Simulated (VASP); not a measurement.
# Cr (Im-3m) in VASP: further runs

Cr is run at these levels: BLYP; tasks: single point, relaxation of cell and atoms.

All numbers are computed with VASP 6.6.1; they aren't measurements. Logs are shortened: lines on timing, memory, paths and dates and some standing lists are left out, and cuts for length are marked.

**1. The cell of the first run**

Symmetry: Im-3m, No. 229, cubic system. The conventional cell has a = 2.990 Å, b = 2.990 Å, c = 2.990 Å, α = 90.00°, β = 90.00°, γ = 90.00°. Cr (site symmetry m-3m) has 14 Cr at 2.59 to 2.99 Å within 3.4 Å.

**2. Single point, BLYP (volume scaled by 1.12)**

The input, INCAR:

```
PREC     = Accurate       # precision mode
ENCUT    = 520            # plane-wave cutoff, eV
EDIFF    = 1E-7           # SCF threshold, eV
ISMEAR   = -1             # smearing method
SIGMA    = 0.1            # smearing width, eV
LREAL    = False          # projectors in reciprocal space
LASPH    = True           # aspherical terms in the spheres
NELM     = 60             # most SCF steps
ALGO     = Normal         # electronic algorithm
ISIF     = 2              # what is computed and relaxed
LWAVE    = False          # write WAVECAR
LCHARG   = False          # write CHGCAR
GGA      = B5             # functional
ALDAX    = 1.0          
AGGAX    = 1.0          
AGGAC    = 1.0          
ALDAC    = 0.0          
NBANDS   = 12             # bands
```

The input, KPOINTS:

```
regular mesh
0
Gamma
  25 25 25
```

The input, POSCAR:

```
Cr
1.0
   -1.4950839514      1.4950839514      1.4950839514
    1.4950839514     -1.4950839514      1.4950839514
    1.4950839514      1.4950839514     -1.4950839514
Cr
1
Direct
    0.0000000000      0.0000000000      0.0000000000
```

Potentials or basis: VASP PAW PBE potentials, release 64 (Cr_pv).

The run is started by

```console
$ cat potpaw_PBE.64/Cr_pv/POTCAR > POTCAR
$ mpirun -np 1 vasp_std > vasp.out
```

OUTCAR:

```text
PREC = Accurate
   ENCUT = 520
   EDIFF = 1E-7
   ISMEAR = -1
   LREAL = False
   LASPH = True
   NELM = 60
   ISIF = 2
   GGA = B5

 ion  position               nearest neighbor table
   1  0.000  0.000  0.000-

  LATTYP: Found a body centered cubic cell.
 ALAT       =     2.9901679028

  Lattice vectors:

 A1 = (  -1.4950839514,   1.4950839514,   1.4950839514)
 A2 = (   1.4950839514,  -1.4950839514,   1.4950839514)
 A3 = (   1.4950839514,   1.4950839514,  -1.4950839514)

Analysis of symmetry for initial positions (statically):
=====================================================================
 Subroutine PRICEL returns:
 Original cell was already a primitive cell.

 Routine SETGRP: Setting up the symmetry group for a
 body centered cubic supercell.

 Subroutine GETGRP returns: Found 48 space group operations
 (whereof 48 operations were pure point group operations)
 out of a pool of 48 trial point group operations.

The static configuration has the point symmetry O_h .

Analysis of symmetry for dynamics (positions and initial velocities):
=====================================================================
 Subroutine PRICEL returns:
 Original cell was already a primitive cell.

 Routine SETGRP: Setting up the symmetry group for a
 body centered cubic supercell.

 Subroutine GETGRP returns: Found 48 space group operations
 (whereof 48 operations were pure point group operations)
 out of a pool of 48 trial point group operations.

The dynamic configuration has the point symmetry O_h .

 Subroutine INISYM returns: Found 48 space group operations
 (whereof 48 operations are pure point group operations),
 and found     1 'primitive' translations

----------------------------------------------------------------------------------------

                                     Primitive cell

  volume of cell :      13.3677

  direct lattice vectors                    reciprocal lattice vectors
    -1.495083951  1.495083951  1.495083951     0.000000000  0.334429381  0.334429381
     1.495083951 -1.495083951  1.495083951     0.334429381  0.000000000  0.334429381
     1.495083951  1.495083951 -1.495083951     0.334429381  0.334429381  0.000000000

  length of vectors
     2.589561365  2.589561365  2.589561365     0.472954566  0.472954566  0.472954566

  position of ions in fractional coordinates (direct lattice)
     0.000000000  0.000000000  0.000000000

  ion indices of the primitive-cell ions
   primitive index   ion index
                 1           1

----------------------------------------------------------------------------------------

 KPOINTS: regular mesh

Automatic generation of k-mesh.
 Grid dimensions read from file:
 generate k-points for:   25   25   25

 Generating k-lattice:

  Cartesian coordinates                     Fractional coordinates (reciprocal lattice)
     0.000000000  0.013377175  0.013377175     0.040000000  0.000000000  0.000000000
     0.013377175  0.000000000  0.013377175     0.000000000  0.040000000  0.000000000
     0.013377175  0.013377175  0.000000000     0.000000000  0.000000000  0.040000000

  Length of vectors
     0.018918183  0.018918183  0.018918183

  Shift w.r.t. Gamma in fractional coordinates (k-lattice)
     0.000000000  0.000000000  0.000000000

 Subroutine IBZKPT returns following result:
 ===========================================

 Found    455 irreducible k-points:

 Following reciprocal coordinates:
            Coordinates               Weight
  0.000000  0.000000  0.000000      1.000000
  0.040000  0.000000  0.000000     12.000000
  0.080000  0.000000  0.000000     12.000000
  0.120000  0.000000  0.000000     12.000000
  0.160000  0.000000  0.000000     12.000000
  0.200000  0.000000  0.000000     12.000000
[... 16 lines left out ...]
  0.400000  0.040000 -0.000000     48.000000
  0.440000  0.040000  0.000000     48.000000
 [... further k-points ...]
   k-points           NKPTS =    455   k-points in BZ     NKDIM =    455   number of bands    NBANDS=     12
   number of dos      NEDOS =    301   number of ions     NIONS =      1
   total plane-waves  NPLWV =   8000
   dimension x,y,z NGX =    20 NGY =   20 NGZ =   20
   dimension x,y,z NGXF=    40 NGYF=   40 NGZF=   40
   ions per type =               1
   NGX,Y,Z   is equivalent  to a cutoff of  12.84, 12.84, 12.84 a.u.
   NGXF,Y,Z  is equivalent  to a cutoff of  25.68, 25.68, 25.68 a.u.
 SYSTEM =  unknown system
   PREC   = accura    normal or accurate (medium, high low for compatibility)
   ISTART =      0    job   : 0-new  1-cont  2-samecut
   ICHARG =      2    charge: 1-file 2-atom 10-const
   ISPIN  =      1    spin polarized calculation?
   LNONCOLLINEAR =      F non collinear calculations
   LSORBIT =      F    spin-orbit coupling
   LASPH  =      T    aspherical Exc in radial PAW
   ENCUT  =  520.0 eV  38.22 Ry    6.18 a.u.   4.81  4.81  4.81*2*pi/ulx,y,z
   NELM   =     60;   NELMIN=  2; NELMDL= -5     # of ELM steps
   EDIFF  = 0.1E-06   stopping-criterion for ELM
   LREAL  =      F    real-space projection
   EDIFFG = 0.1E-05   stopping-criterion for IOM
   NSW    =      0    number of steps for IOM
   IBRION =     -1    ionic relax: 0-MD 1-quasi-New 2-CG
   NFREE  =      0    steps in history (QN), initial steepest desc. (CG)
   ISIF   =      2    stress and relaxation
   ISYM   =      2    0-nonsym 1-usesym 2-fastsym
   POTIM  = 0.5000    time-step for ionic-motion
   TEBEG  =    0.0;   TEEND  =   0.0 temperature during run
   PSTRESS=    0.0 pullay stress
   NELECT =      12.0000    total number of electrons
   NUPDOWN=      -1.0000    fix difference up-down
   EMIN   =  10.00;   EMAX   =-10.00  energy-range for DOS
   EFERMI =   0.00;   METHOD = LEGACY
   ISMEAR =    -1;   SIGMA  =   0.10  broadening in eV -4-tet -1-fermi 0-gaus
   EFERMI_NEDOS =   21; number of points for ismear=-14 and -15
   IALGO  =     38    algorithm
   IMIX   =      4    mixing-type and parameters
     AMIX     =   0.40;   BMIX     =  1.00
     AMIX_MAG =   1.60;   BMIX_MAG =  1.00
  volume/ion in A,a.u.               =      13.37        90.21
  Fermi-wavevector in a.u.,A,eV,Ry     =   1.579246  2.984341 33.933156  2.494017
  Thomas-Fermi vector in A             =   2.679654
   LORBIT       =      0    0 simple, 1 ext, 2 COOP (PROOUT), +10 PAW based schemes
   GGA     = B5    functional components
   LHFCALC =     F    Hartree Fock is set to
   AEXX    =    0.0000 exact exchange contribution
   IVDW    =     0    specifies the selected vdW correction
   LEPSILON=     F    determine dielectric tensor
   LRPA    =     F    only Hartree local field effects (RPA)
 non-spin polarized calculation
  energy-cutoff  :      520.00
  volume of cell :       13.37
 maximum number of plane-waves:       370
   NGX =  9   NGY =  9   NGZ =  9

 number of electron      11.9999996 magnetization

 Free energy of the ion-electron system (eV)
  ---------------------------------------------------
  ext. energy  EPLUGINS =         0.00000000
  ---------------------------------------------------
  free energy    TOTEN  =        -8.22822746 eV

  energy without entropy =       -8.19754799  energy(sigma->0) =       -8.21288773

 E-fermi :   9.4674     XC(G=0): -12.2878

 val. band max:        9.4650658081   @ k =  -0.3600   0.3600   0.2800
 cond. band min:       9.4782855086   @ k =   0.1600   0.0400   0.0000
 fundamental gap:      0.0132197005
 Fermi energy:         9.4673530691

 k-point     1 :       0.0000    0.0000    0.0000
  band No.  band energies     occupation
      1     -33.2502      2.00000
      2     -33.2502      2.00000
      3     -33.2502      2.00000
      4       2.3711      2.00000
      5       8.6881      1.99917
      6       8.6881      1.99917
      7       8.6881      1.99917
      8      10.4493      0.00011
      9      10.4493      0.00011
     10      16.2079      0.00000
     11      30.8677      0.00000
     12      30.8677      0.00000

 k-point     2 :       0.0400    0.0000    0.0000
  band No.  band energies     occupation
      1     -33.2596      2.00000
      2     -33.2532      2.00000
      3     -33.2502      2.00000
      4       2.4334      2.00000
      5       8.6665      1.99933
      6       8.6855      1.99920
      7       8.7272      1.99878
      8      10.4250      0.00014
      9      10.4508      0.00011
     10      16.2078      0.00000
     11      30.6613      0.00000
     12      30.8400      0.00000

 k-point     3 :       0.0800    0.0000    0.0000
  band No.  band energies     occupation
      1     -33.2871      2.00000
      2     -33.2620      2.00000
      3     -33.2503      2.00000
      4       2.6183      2.00000
      5       8.6036      1.99965
      6       8.6749      1.99928
      7       8.8432      1.99611
      8      10.3596      0.00027
      9      10.4554      0.00010
     10      16.2078      0.00000
     11      30.0697      0.00000
     12      30.7241      0.00000
[... 286 lines left out ...]
 k-point    23 :       0.4000    0.0400   -0.0000
  band No.  band energies     occupation
      1     -33.7920      2.00000
      2     -33.4293      2.00000
      3     -33.2554      2.00000
      4       5.7909      2.00000
      5       7.5275      2.00000
      6       9.6707      0.23145
      7      10.3903      0.00020
      8      10.7460      0.00001
      9      11.6223      0.00000
     10      16.2077      0.00000
     11      18.9572      0.00000
     12      25.9396      0.00000

 k-point    24 :       0.4400    0.0400    0.0000
  band No.  band energies     occupation
      1     -33.8173      2.00000
      2     -33.4381      2.00000
      3     -33.2555      2.00000
      4       5.8167      2.00000
      5       7.4762      2.00000
      6      10.0569      0.00549
      7      10.4050      0.00017
      8      10.8375      0.00000
      9      11.8396      0.00000
     10      16.2077      0.00000
     11      18.1478      0.00000
     12      25.7189      0.00000

 [... further k-points ...]
[... 5 lines left out ...]
  --------------------------------------------------------------------------------------
  -------------------------------------------------------------------------------------
  Total       -1.7338860     -1.7338860     -1.7338860     -0.0000000      0.0000000      0.0000000
  in kB     -207.8137991   -207.8137991   -207.8137991     -0.0000000      0.0000000      0.0000000
  external PRESSURE =    -207.8137991 kB  Pullay stress =       0.0000000 kB

 VOLUME and BASIS-vectors are now :
 -----------------------------------------------------------------------------
  energy-cutoff  :      520.00
  volume of cell :       13.37
      direct lattice vectors                 reciprocal lattice vectors
    -1.495083951  1.495083951  1.495083951     0.000000000  0.334429381  0.334429381
     1.495083951 -1.495083951  1.495083951     0.334429381  0.000000000  0.334429381
     1.495083951  1.495083951 -1.495083951     0.334429381  0.334429381  0.000000000

 POSITION                                       TOTAL-FORCE (eV/Angst)
 -----------------------------------------------------------------------------------
      0.00000      0.00000      0.00000         0.000000      0.000000      0.000000
 -----------------------------------------------------------------------------------
    total drift:                                0.000000     -0.000000      0.000000

  FREE ENERGIE OF THE ION-ELECTRON SYSTEM (eV)
  ---------------------------------------------------
  free  energy   TOTEN  =        -8.2282274639 eV

  energy  without entropy=       -8.1975479863  energy(sigma->0) =       -8.21288773
```

Run time: 25 s. Hardware: 1 thread of Intel Xeon 6975P-C (Granite Rapids), shared host; peak memory 0.18 GiB.

What came out:

```yaml
Free_energy: -8.2282 eV
Pressure: -20.8 GPa
Band_gap_on_the_k_mesh: zero (band 6 reaches 11.38 eV, above the bottom of band 7 at 8.69 eV)
```

Caveat: the cell differs from its parent crystal (volume scaled by 1.12); the PAW data sets were made with another functional, which shifts forces and pressure a little; the run has no spin polarisation. Spin polarisation is off, so any magnetic state and its effect on volume and gap are missing.

**3. Single point, BLYP, collinear spin, antiferromagnetic start**

This run uses another cell than the first one: it holds 2 atoms, not 1.

The input, INCAR:

```
SYSTEM = Cr
PREC = Accurate
ENCUT = 520
EDIFF = 1E-7
ISMEAR = -1
SIGMA = 0.05
LREAL = .False.
LASPH = .True.
NELM = 150
ALGO = Normal
ISIF = 2
LWAVE = .False.
LCHARG = .False.
ISPIN = 2
MAGMOM = 1.5 -1.5
LORBIT = 11
LMAXMIX = 4
GGA = B5
ALDAX = 1.0
AGGAX = 1.0
AGGAC = 1.0
ALDAC = 0.0
NBANDS = 23
```

The input, KPOINTS:

```
Automatic mesh
0
Gamma
  11 11 11
  0 0 0
```

The input, POSCAR:

```
Cr
1.0
    2.9020902426      0.0000000000      0.0000000000
    0.0000000000      2.9020902426      0.0000000000
    0.0000000000      0.0000000000      2.9020902426
Cr
2
Direct
    0.0000000000      0.0000000000      0.0000000000
    0.5000000000      0.5000000000      0.5000000000
```

Potentials or basis: VASP PAW PBE potentials, release 64 (Cr_pv).

The run is started by

```console
$ cat potpaw_PBE.64/Cr_pv/POTCAR > POTCAR
$ mpirun -np 1 vasp_std > vasp.out
```

It took 26 s on 1 thread of Intel Xeon 6975P-C (Granite Rapids), shared host; peak memory 0.17 GiB.

Results (log left out):

| Item | Value |
| --- | --- |
| Free energy | -16.6892 eV |
| Pressure | 0.2 GPa |
| Band gap on the k mesh | zero (filled and empty bands overlap) |
| Net moment | 0.00 μB per cell |
| Site moments | Cr +1.24, -1.24 μB |
| Valence electrons inside the program's atomic spheres | Cr 10.96 |

Levels at points of the mesh, in eV from the Fermi level:
Spin up:
```
           k point  band 8  band 9  band 10  band 11  band 12  band 13  band 14  band 15  band 16  band 17
(0.00, 0.00, 0.00)   -3.91   -3.91    -0.94    -0.94    -0.94     1.18     1.18     2.42     2.42     2.42
```
Spin down:
```
           k point  band 9  band 10  band 11  band 12  band 13  band 14  band 15  band 16
(0.00, 0.00, 0.00)   -3.91    -0.94    -0.94    -0.94     1.18     1.18     2.42     2.42
```

Caveat: the PAW data sets were made with another functional, which shifts forces and pressure a little.

**4. Single point, BLYP, non-collinear spin, zero start, spin-orbit coupling**

This run uses another cell than the first one, of 11.94 Å³/atom, 0.893 times its volume.

Edit INCAR of step 3 so:

```diff
@@ -5,3 +5,3 @@
 ISMEAR = -1
-SIGMA = 0.05
+SIGMA = 0.1
 LREAL = .False.
@@ -13,5 +13,7 @@
 LCHARG = .False.
-ISPIN = 2
-MAGMOM = 1.5 -1.5
+MAGMOM = 0 0 0
 LORBIT = 11
+LSORBIT = .True.
+GGA_COMPAT = .False.
+LORBMOM = .True.
 LMAXMIX = 4
```

The input, KPOINTS:

```
Automatic mesh
0
Gamma
  15 15 15
  0 0 0
```

The input, POSCAR:

```
Cr
1.0
   -1.4396587864      1.4396587864      1.4396587864
    1.4396587864     -1.4396587864      1.4396587864
    1.4396587864      1.4396587864     -1.4396587864
Cr
1
Direct
    0.0000000000      0.0000000000      0.0000000000
```

The run is started by

```console
$ cat potpaw_PBE.64/Cr_pv/POTCAR > POTCAR
$ mpirun -np 1 vasp_ncl > vasp.out
```

Run time: 33 s. Hardware: 1 thread of Intel Xeon 6975P-C (Granite Rapids), shared host; peak memory 0.19 GiB.

It converged, with:

- Free energy: -8.3415 eV
- Pressure: -0.1 GPa
- Net moment: 0.00 μB per cell
- Valence electrons inside the program's atomic spheres: Cr 11.01

Moments on the atoms (μB; x, y, z):
```
Cr  0.00 0.00 0.00
```

Caveat: the PAW data sets were made with another functional, which shifts forces and pressure a little.

**5. Relaxation of cell and atoms, BLYP, collinear spin, antiferromagnetic start**

This run uses another cell than the first one: it holds 2 atoms, not 1.

The input, INCAR:

```
SYSTEM = Cr
AGGAC = 1.0
AGGAX = 1.0
ALDAC = 0.0
ALDAX = 1.0
ALGO = Normal
EDIFF = 1E-7
EDIFFG = -0.01
ENCUT = 600
GGA = B5
IBRION = 2
ISIF = 3
ISMEAR = -1
ISPIN = 2
LASPH = .True.
LCHARG = .False.
LMAXMIX = 4
LORBIT = 11
LREAL = .False.
LWAVE = .False.
MAGMOM = 1.5 -1.5
NELM = 150
NSW = 80
PREC = Accurate
SIGMA = 0.05
```

The input, KPOINTS:

```
k-points
0
Gamma
  11 11 11
  0 0 0
```

The input, POSCAR:

```
Cr
1.0
    2.8839000000      0.0000000000      0.0000000000
    0.0000000000      2.8839000000      0.0000000000
    0.0000000000      0.0000000000      2.8839000000
Cr
2
Direct
    0.0000000000      0.0000000000      0.0000000000
    0.5000000000      0.5000000000      0.5000000000
```

The run is started by

```console
$ cat potpaw_PBE.64/Cr_pv/POTCAR > POTCAR
$ mpirun -np 1 vasp_std > vasp.out
```

Run time: 60 s. Hardware: 1 thread of Intel Xeon 6975P-C (Granite Rapids), shared host; peak memory 0.17 GiB.

Results (log left out):

| Quantity | Value |
| --- | --- |
| Free energy | -16.6894 eV |
| Relaxed volume | 12.23 Å³/atom |
| Relaxed cell | a = 2.903 Å, b = 2.903 Å, c = 2.903 Å, α = 90.00°, β = 90.00°, γ = 90.00° |
| Space group after relaxing (to 0.05 Å) | Im-3m (No. 229) |
| Energy gained by relaxing | 2.5 meV/atom |
| Ionic steps | 3 |
| Pressure after relaxing | 0.0 GPa |
| Band gap on the k mesh | zero (filled and empty bands overlap) |
| Net moment | 0.00 μB per cell |
| Site moments | Cr +1.25, -1.25 μB |
| Valence electrons inside the program's atomic spheres | Cr 10.96 |

Step by step:
```tsv
step	energy change (eV)	largest force (eV/Å)	pressure (GPa)	volume (Å³)
1	0.0000	0.0000	3.35	23.99
2	-0.0018	0.0000	-2.45	24.87
3	-0.0049	0.0000	-0.03	24.47
```

Final structure:
```xyz
2
Lattice="2.9031 0.0000 0.0000 0.0000 2.9031 0.0000 0.0000 0.0000 2.9031" Properties=species:S:1:pos:R:3 pbc="T T T"
Cr    0.0000    0.0000    0.0000
Cr    1.4516    1.4516    1.4516
```

Levels at points of the mesh, in eV from the Fermi level:
Spin up:
```tsv
k point	band 9	band 10	band 11	band 12	band 13	band 14	band 15	band 16
(0.00, 0.00, 0.00)	-3.90	-0.94	-0.94	-0.94	1.18	1.18	2.42	2.42
```
Spin down:
```
           k point  band 8  band 9  band 10  band 11  band 12  band 13  band 14  band 15  band 16
(0.00, 0.00, 0.00)   -3.90   -3.90    -0.94    -0.94    -0.94     1.18     1.18     2.42     2.42
```

Caveat: the PAW data sets were made with another functional, which shifts forces and pressure a little.

**6. Summary**

| task | spin | cell | k mesh | cutoff (eV) | smearing | gap on the mesh (eV) | pressure (GPa) | moment (μB) |
| --- | --- | --- | --- | --- | --- | --- | --- | --- |
| single point | off | a = 2.590 Å, angles 109.5°, 1 atom | 25 × 25 × 25 | 520 | fermi-dirac 0.1 eV | none | -20.8 | - |
| single point | collinear, antiferromagnetic start | a = 2.902 Å, 2 atoms | 11 × 11 × 11 | 520 | fermi-dirac 0.05 eV | none | 0.2 | 0.00 |
| single point | non-collinear, zero start, SOC | a = 2.494 Å, angles 109.5°, 1 atom | 15 × 15 × 15 | 520 | fermi-dirac 0.1 eV | - | -0.1 | 0.00 |
| relaxation of cell and atoms | collinear, antiferromagnetic start | relaxed from a = 2.884 Å, 2 atoms | 11 × 11 × 11 | 600 | fermi-dirac 0.05 eV | none | 0.0 | 0.00 |

Alike in all rows: level BLYP; potentials or basis VASP PAW PBE potentials, release 64 (Cr_pv).

Caveats: the PAW data sets were made with another functional, which shifts forces and pressure a little.

Total energies depend on the potentials used, so only differences within one code and one set of settings carry meaning.
